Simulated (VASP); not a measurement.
Input of a VASP 6.6.1 run:

Contents of INCAR:

```
SYSTEM = AlCu
ALGO = Normal
EDIFF = 1E-6
ENCUT = 600
GGA = PE
GGA_COMPAT = .FALSE.
ISIF = 2
ISMEAR = -1
LASPH = .TRUE.
LCHARG = .FALSE.
LREAL = .FALSE.
LWAVE = .FALSE.
NBANDS = 14
NELM = 120
PREC = Accurate
SIGMA = 0.1
```

Contents of KPOINTS:

```
k-points
0
G
  13 13 13
  0 0 0
```

Contents of POSCAR:

```
AlCu
1.0
    0.0000000000      2.2627788869      2.2627788869
    2.2627788869      0.0000000000      2.2627788869
    2.2627788869      2.2627788869      0.0000000000
Cu Al
1 1
Direct
    0.0000000000      0.0000000000      0.0000000000
    0.5000000000      0.5000000000      0.5000000000
```

Potentials or basis: VASP PAW PBE potentials, release 64 (Cu, Al).

The run is started by

```console
$ cat potpaw_PBE.64/Cu/POTCAR potpaw_PBE.64/Al/POTCAR > POTCAR
$ mpirun -np 1 vasp_std > vasp.out
```

What does it give for the band gap on the k mesh?

Zero (bands 7 and 8 overlap by 8.99 eV).

What does it give for the pressure?

54.6 GPa.

Caveat: the cell stands under pressure.

The PBE single point behind this (2 atoms in its input) took 21 s (wall time) on one MPI rank of Intel Xeon 8481C. The host was shared with other jobs.
